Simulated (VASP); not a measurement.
Crystal: BAs.

```
B As
1.0
     0.03890    2.38293    2.38293
     2.38293    0.03890    2.38293
     2.38293    2.38293    0.03890
B As
1 1
Direct
  0.00071 0.00071 0.00071
  0.24929 0.24929 0.24929
```

This cell differs from its parent crystal: epitaxial 111 strain -2.0%.

Base run:

* Program: VASP 6.6.1
* Functional: PBE
* Potentials or basis: VASP PAW PBE potentials, release 64 (B, As)
* Cutoff: 520 eV
* k mesh: 6 × 6 × 6
* Occupations: gaussian, width 0.01 eV
* Spin: no spin polarisation

Its results: band gap on the k mesh 1.15 eV, indirect (least direct gap 2.92 eV); pressure 8.5 GPa; largest force 0.027 eV/Å.

Problem. The run is repeated on the same cell with these changes: k mesh from 6 × 6 × 6 to 10 × 10 × 10; occupations from gaussian, width 0.01 eV to fermi-dirac, width 0.02 eV. What comes out?

Solution. Band gap on the k mesh 1.05 eV, indirect (least direct gap 2.92 eV); pressure 8.4 GPa; largest force 0.032 eV/Å.

A k mesh can miss the band edges.

Of two timed runs behind this (PBE single point; inputs of 2 atoms), the shorter took 11 s of wall time and the longer 54 s, on one MPI rank of Intel Xeon 8259CL. Launch command: `mpirun -np 1 vasp_std > vasp.out`. The hosts were shared with other jobs.
